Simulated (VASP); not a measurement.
# HfB (Fm-3m) in VASP: notebook, part 2 of 2

VASP 6.6.1. The steps go on from the part before.

## Step 5: Vibrations by perturbation theory, PBE

INCAR reads:

```
PREC     = Accurate       # precision mode
ENCUT    = 500            # plane-wave cutoff, eV
EDIFF    = 1E-8           # SCF threshold, eV
ISMEAR   = -1             # smearing method
SIGMA    = 0.05           # smearing width, eV
LREAL    = F              # projectors in reciprocal space
LASPH    = T              # aspherical terms in the spheres
NELM     = 120            # most SCF steps
ALGO     = Normal         # electronic algorithm
ISIF     = 2              # what is computed and relaxed
LWAVE    = F              # write WAVECAR
LCHARG   = F              # write CHGCAR
GGA      = PE             # functional
IBRION   = 8              # ionic algorithm
NSW      = 1              # ionic steps
GGA_COMPAT= F
```

KPOINTS reads:

```
Automatic mesh
0
Gamma
  10 10 10
```

POSCAR reads:

```
HfB
1.0
    0.0000000000      2.3100000000      2.3100000000
    2.3100000000      0.0000000000      2.3100000000
    2.3100000000      2.3100000000      0.0000000000
Hf B
1 1
Direct
    0.5000000000      0.5000000000      0.5000000000
    0.0000000000      0.0000000000      0.0000000000
```

Potentials or basis: VASP PAW PBE potentials, release 64 (Hf_pv, B).

Launch:

```
$ cat potpaw_PBE.64/Hf_pv/POTCAR potpaw_PBE.64/B/POTCAR > POTCAR
$ mpirun -np 1 vasp_std > vasp.out
```

OUTCAR:

```text
PREC = Accurate
   ENCUT = 500
   EDIFF = 1E-8
   ISMEAR = -1
   LREAL = F
   LASPH = T
   NELM = 120
   ISIF = 2
   GGA = PE
   IBRION = 8
   NSW = 1

 ion  position               nearest neighbor table
   1  0.500  0.500  0.500-   2 2.31   2 2.31   2 2.31   2 2.31   2 2.31   2 2.31
   2  0.000  0.000  0.000-   1 2.31   1 2.31   1 2.31   1 2.31   1 2.31   1 2.31

  LATTYP: Found a face centered cubic cell.
 ALAT       =     4.6200000000

  Lattice vectors:

 A1 = (   0.0000000000,   2.3100000000,   2.3100000000)
 A2 = (   2.3100000000,   0.0000000000,   2.3100000000)
 A3 = (   2.3100000000,   2.3100000000,   0.0000000000)

Analysis of symmetry for initial positions (statically):
=====================================================================
 Subroutine PRICEL returns:
 Original cell was already a primitive cell.

 Routine SETGRP: Setting up the symmetry group for a
 face centered cubic supercell.

 Subroutine GETGRP returns: Found 48 space group operations
 (whereof 48 operations were pure point group operations)
 out of a pool of 48 trial point group operations.

The static configuration has the point symmetry O_h .

Analysis of symmetry for dynamics (positions and initial velocities):
=====================================================================
 Subroutine PRICEL returns:
 Original cell was already a primitive cell.

 Routine SETGRP: Setting up the symmetry group for a
 face centered cubic supercell.

 Subroutine GETGRP returns: Found 48 space group operations
 (whereof 48 operations were pure point group operations)
 out of a pool of 48 trial point group operations.

The dynamic configuration has the point symmetry O_h .

 Subroutine INISYM returns: Found 48 space group operations
 (whereof 48 operations are pure point group operations),
 and found     1 'primitive' translations

----------------------------------------------------------------------------------------

                                     Primitive cell

  volume of cell :      24.6528

  direct lattice vectors                    reciprocal lattice vectors
     0.000000000  2.310000000  2.310000000    -0.216450216  0.216450216  0.216450216
     2.310000000  0.000000000  2.310000000     0.216450216 -0.216450216  0.216450216
     2.310000000  2.310000000  0.000000000     0.216450216  0.216450216 -0.216450216

  length of vectors
     3.266833329  3.266833329  3.266833329     0.374902772  0.374902772  0.374902772

  position of ions in fractional coordinates (direct lattice)
     0.500000000  0.500000000  0.500000000
     0.000000000  0.000000000  0.000000000

  ion indices of the primitive-cell ions
   primitive index   ion index
                 1           1
                 2           2

[... 128 lines left out ...]
  band No.  band energies     occupation
      1     -23.1676      2.00000
      2     -23.1676      2.00000
      3     -23.1676      2.00000
      4      -4.4499      2.00000
      5       7.3292      0.00000
      6       7.3292      0.00000
      7       7.3292      0.00000
      8       9.0780      0.00000
      9       9.0780      0.00000
     10       9.0780      0.00000
[... 287 lines left out ...]
 k-point    24 :       0.4000    0.3000    0.0000
  band No.  band energies     occupation
      1     -23.7118      2.00000
      2     -23.3885      2.00000
      3     -23.3657      2.00000
      4      -1.5031      2.00000
      5       2.9719      2.00000
      6       4.3489      2.00000
      7       6.4777      0.00000
      8       7.2941      0.00000
      9      11.4857      0.00000
     10      13.1154      0.00000

 [... further k-points ...]
[... 5 lines left out ...]
  --------------------------------------------------------------------------------------
  -------------------------------------------------------------------------------------
  Total        4.6897258      4.6897258      4.6897258      0.0000000      0.0000000      0.0000000
  in kB      304.7839505    304.7839505    304.7839505      0.0000000      0.0000000      0.0000000
  external PRESSURE =     304.7839505 kB  Pullay stress =       0.0000000 kB

 VOLUME and BASIS-vectors are now :
 -----------------------------------------------------------------------------
  energy-cutoff  :      500.00
  volume of cell :       24.65
      direct lattice vectors                 reciprocal lattice vectors
     0.000000000  2.310000000  2.310000000    -0.216450216  0.216450216  0.216450216
     2.310000000  0.000000000  2.310000000     0.216450216 -0.216450216  0.216450216
     2.310000000  2.310000000  0.000000000     0.216450216  0.216450216 -0.216450216

 POSITION                                       TOTAL-FORCE (eV/Angst)
 -----------------------------------------------------------------------------------
      2.31000      2.31000      2.31000         0.000000     -0.000000     -0.000000
      0.00000      0.00000      0.00000        -0.000000      0.000000      0.000000
 -----------------------------------------------------------------------------------
    total drift:                                0.000000     -0.000000      0.000000

  FREE ENERGIE OF THE ION-ELECTRON SYSTEM (eV)
  ---------------------------------------------------
  free  energy   TOTEN  =       -17.1491189462 eV

  energy  without entropy=      -17.1378702366  energy(sigma->0) =      -17.14349459

[... ionic steps 2 to 3 ...]

--------------------------------------- Ionic step        4  -------------------------------------------

------------------------ aborting loop because EDIFF is reached ----------------------------------------

[... ionic steps 5 to 6 ...]

--------------------------------------- Ionic step        7  -------------------------------------------

 Free energy of the ion-electron system (eV)
  ---------------------------------------------------
  ---------------------------------------------------
  free energy    TOTEN  =        -0.04353986 eV

  energy without entropy =       -0.04353986

------------------------ aborting loop because EDIFF is reached ----------------------------------------

 INTERNAL STRAIN TENSOR  FOR ION    2  DIRECTION 1   (eV/Angst):
 -----------------------------------------------------------------------------
     0.02356  0.00000  0.00000
    -0.00000 -0.01642 -0.00000
     0.00000 -0.00000 -0.01642

 INTERNAL STRAIN TENSOR FOR ION    2 for displacements in x,y,z  (eV/Angst):
          X           Y           Z          XY          YZ          ZX
  --------------------------------------------------------------------------------
  x     0.00000     0.00000     0.00000     0.00000     0.00000     0.00000
  y     0.00000     0.00000     0.00000     0.00000     0.00000     0.00000
  z     0.00000     0.00000     0.00000     0.00000     0.00000     0.00000

 SECOND DERIVATIVES (NOT SYMMETRIZED)
 ------------------------------------
               1X          1Y          1Z          2X          2Y          2Z
  1X   -10.834283    0.000000    0.000000   10.834283    0.000000    0.000000
  1Y     0.000000  -10.834283    0.000000    0.000000   10.834283    0.000000
  1Z     0.000000    0.000000  -10.834283    0.000000    0.000000   10.834283
  2X    10.827691    0.000000    0.000000  -10.827691    0.000000    0.000000
  2Y     0.000000   10.827691    0.000000    0.000000  -10.827691    0.000000
  2Z     0.000000    0.000000   10.827691    0.000000    0.000000  -10.827691

 Eigenvectors and eigenvalues of the dynamical matrix
 ----------------------------------------------------

   1 f  =   16.112494 THz   101.237788 2PiTHz  537.454961 cm-1    66.635892 meV
             X         Y         Z           dx          dy          dz
      2.310000  2.310000  2.310000    -0.239046    0.000000    0.000000
      0.000000  0.000000  0.000000     0.971008    0.000000    0.000000
[... 21 lines left out ...]
   6 f/i=    0.001138 THz     0.007151 2PiTHz    0.037963 cm-1     0.004707 meV
             X         Y         Z           dx          dy          dz
      2.310000  2.310000  2.310000     0.000000    0.000000    0.971008
      0.000000  0.000000  0.000000     0.000000    0.000000    0.239046

--------------------------------------------------------------------------------------------------------

 ELASTIC MODULI CONTR FROM IONIC RELAXATION (kBar)
 Direction    XX          YY          ZZ          XY          YZ          ZX
 --------------------------------------------------------------------------------
 XX           0.0000      0.0000      0.0000      0.0000      0.0000      0.0000
 YY           0.0000      0.0000      0.0000      0.0000      0.0000      0.0000
 ZZ           0.0000      0.0000      0.0000      0.0000      0.0000      0.0000
 XY           0.0000      0.0000      0.0000      0.0000      0.0000      0.0000
 YZ           0.0000      0.0000      0.0000      0.0000      0.0000      0.0000
 ZX           0.0000      0.0000      0.0000      0.0000      0.0000      0.0000
 --------------------------------------------------------------------------------
```

It took 54 s on 1 thread of Intel Xeon 6975P-C, shared host; peak memory 0.21 GiB.

What came out:

```
Highest phonon frequency at Γ, LO-TO splitting left out : 537 cm⁻¹
```

Phonon frequencies in cm⁻¹ (negative: imaginary):
| q point | frequencies |
| --- | --- |
| (0.000, 0.000, 0.000) | 0 0 0 537 537 537 |

Caveat: the cell wasn't relaxed at this level first, which shifts response properties; spin-orbit coupling is left out, which moves the levels of the heavy elements.

## Step 6: Elastic constants, PBE

INCAR reads:

```
PREC = Accurate ; ENCUT = 500
EDIFF = 1E-8 ; ISMEAR = -1
SIGMA = 0.05 ; LREAL = F
LASPH = T ; NELM = 120
ALGO = Normal ; ISIF = 3
LWAVE = F ; LCHARG = T
GGA = PE ; IBRION = 6
NFREE = 2 ; POTIM = 0.015
NSW = 1 ; GGA_COMPAT = F
```

KPOINTS reads:

```
Automatic mesh
0
Gamma
  8 8 8
```

POSCAR is that of step 5.

Potentials or basis: VASP PAW PBE potentials, release 64 (Hf_pv, B).

Launch:

```
$ cat potpaw_PBE.64/Hf_pv/POTCAR potpaw_PBE.64/B/POTCAR > POTCAR
$ mpirun -np 1 vasp_std > vasp.out
```

OUTCAR:

```text
PREC = Accurate
   ENCUT = 500
   EDIFF = 1E-8
   ISMEAR = -1
   LREAL = F
   LASPH = T
   NELM = 120
   ISIF = 3
   GGA = PE
   IBRION = 6
   NFREE = 2
   POTIM = 0.015
   NSW = 1

 ion  position               nearest neighbor table
   1  0.500  0.500  0.500-   2 2.31   2 2.31   2 2.31   2 2.31   2 2.31   2 2.31
   2  0.000  0.000  0.000-   1 2.31   1 2.31   1 2.31   1 2.31   1 2.31   1 2.31

  LATTYP: Found a face centered cubic cell.
 ALAT       =     4.6200000000

  Lattice vectors:

 A1 = (   0.0000000000,   2.3100000000,   2.3100000000)
 A2 = (   2.3100000000,   0.0000000000,   2.3100000000)
 A3 = (   2.3100000000,   2.3100000000,   0.0000000000)

Analysis of symmetry for initial positions (statically):
=====================================================================
 Subroutine PRICEL returns:
[... 732 lines left out ...]
  x     0.00000     0.00000     0.00000     0.00000     0.00000     0.00000
  y     0.00000     0.00000     0.00000     0.00000     0.00000     0.00000
  z     0.00000     0.00000     0.00000     0.00000     0.00000     0.00000

 INTERNAL STRAIN TENSOR FOR ION    2 for displacements in x,y,z  (eV/Angst):
          X           Y           Z          XY          YZ          ZX
  --------------------------------------------------------------------------------
  x     0.00000     0.00000     0.00000     0.00000     0.00000     0.00000
  y     0.00000     0.00000     0.00000     0.00000     0.00000     0.00000
  z     0.00000     0.00000     0.00000     0.00000     0.00000     0.00000

 Eigenvectors and eigenvalues of the dynamical matrix
 ----------------------------------------------------

   1 f  =   16.113222 THz   101.242358 2PiTHz  537.479224 cm-1    66.638901 meV
             X         Y         Z           dx          dy          dz
      2.310000  2.310000  2.310000     0.208702   -0.116546   -0.000000
      0.000000  0.000000  0.000000    -0.847778    0.473426    0.000000
[... 21 lines left out ...]
   6 f/i=    0.001018 THz     0.006395 2PiTHz    0.033952 cm-1     0.004209 meV
             X         Y         Z           dx          dy          dz
      2.310000  2.310000  2.310000    -0.011598   -0.168289   -0.956245
      0.000000  0.000000  0.000000    -0.002855   -0.041429   -0.235404

--------------------------------------------------------------------------------------------------------

 ELASTIC MODULI CONTR FROM IONIC RELAXATION (kBar)
 Direction    XX          YY          ZZ          XY          YZ          ZX
 --------------------------------------------------------------------------------
 XX           0.0000      0.0000      0.0000      0.0000      0.0000      0.0000
 YY           0.0000      0.0000      0.0000      0.0000      0.0000      0.0000
 ZZ           0.0000      0.0000      0.0000      0.0000      0.0000      0.0000
 XY           0.0000      0.0000      0.0000      0.0000      0.0000      0.0000
 YZ           0.0000      0.0000      0.0000      0.0000      0.0000      0.0000
 ZX           0.0000      0.0000      0.0000      0.0000      0.0000      0.0000
 --------------------------------------------------------------------------------

 TOTAL ELASTIC MODULI (kBar)
 Direction    XX          YY          ZZ          XY          YZ          ZX
 --------------------------------------------------------------------------------
 XX        6027.4163    791.0298    791.0298      0.0000     -0.0000      0.0000
 YY         791.0298   6027.4163    791.0298     -0.0000      0.0000     -0.0000
 ZZ         791.0298    791.0298   6027.4163     -0.0000     -0.0000     -0.0000
 XY           0.0000     -0.0000     -0.0000    348.8192     -0.0000      0.0000
 YZ          -0.0000      0.0000     -0.0000     -0.0000    348.8192     -0.0000
 ZX           0.0000     -0.0000     -0.0000      0.0000     -0.0000    348.8192
 --------------------------------------------------------------------------------
```

OSZICAR:

```text
N       E                     dE             d eps       ncg     rms          rms(c)
DAV:   1     0.138823158190E+02    0.13882E+02   -0.73659E+03   580   0.119E+03
DAV:   2    -0.178351101747E+02   -0.31717E+02   -0.29802E+02   732   0.185E+02
[... 200 lines left out ...]
DAV:   1    -0.171463227385E+02   -0.19324E-02   -0.62640E-01  1220   0.529E+00    0.571E-01
DAV:   2    -0.171448065068E+02    0.15162E-02   -0.48546E-03  1384   0.530E-01    0.258E-01
DAV:   3    -0.171443821115E+02    0.42440E-03   -0.16372E-03  1292   0.247E-01    0.330E-02
DAV:   4    -0.171443898007E+02   -0.76892E-05   -0.92725E-05  1348   0.722E-02    0.258E-02
DAV:   5    -0.171443903772E+02   -0.57653E-06   -0.13271E-06  1534   0.127E-02    0.763E-03
DAV:   6    -0.171443903048E+02    0.72379E-07   -0.30124E-07  1342   0.401E-03    0.189E-03
DAV:   7    -0.171443903110E+02   -0.62294E-08   -0.32870E-08  1296   0.139E-03
  17 F= -.17144390E+02 E0= -.17138984E+02  d E =-.108130E-01
```

It took 1.9 min on 1 thread of Intel Xeon 6975P-C, shared host; peak memory 0.21 GiB.

Results:

```
Elastic constants C11, C12, C44                         : 634, 110, 35 GPa
Voigt bulk modulus                                      : 284 GPa
Highest phonon frequency at Γ, LO-TO splitting left out : 537 cm⁻¹
```

Phonon frequencies in cm⁻¹ (negative: imaginary):
```csv
q point,frequencies
"(0.000, 0.000, 0.000)",0 0 0 537 537 537
```

Elastic tensor in Voigt notation (GPa, in the Cartesian axes of the cell as first typed):
```
634 110 110   0   0   0
110 634 110   0   0   0
110 110 634   0   0   0
  0   0   0  35   0   0
  0   0   0   0  35   0
  0   0   0   0   0  35
```

Clamped-ion elastic tensor (GPa):
```
634 110 110   0   0   0
110 634 110   0   0   0
110 110 634   0   0   0
  0   0   0  35   0   0
  0   0   0   0  35   0
  0   0   0   0   0  35
```

Pressure term: the cell is under a pressure of 30.8 GPa, the mean of the first three numbers on OUTCAR's first "in kB" line. That line isn't among those quoted here. VASP's IBRION = 6 tables leave the pressure out of the nine constants of the upper-left block (C11, C12, …, C33). This is a convention, and it matters only for a stressed cell: the moduli and the test of stability need the slopes of stress against strain, which include it. So 30.8 GPa was added to those nine, and the others, such as C44, are unchanged. That makes C11 634 GPa in place of 603, and the Voigt bulk modulus 284 GPa in place of 254. The table in the OUTCAR excerpt is as VASP printed it.

Caveat: the cell is under stress, which shifts elastic constants; spin-orbit coupling is left out, which moves the levels of the heavy elements.
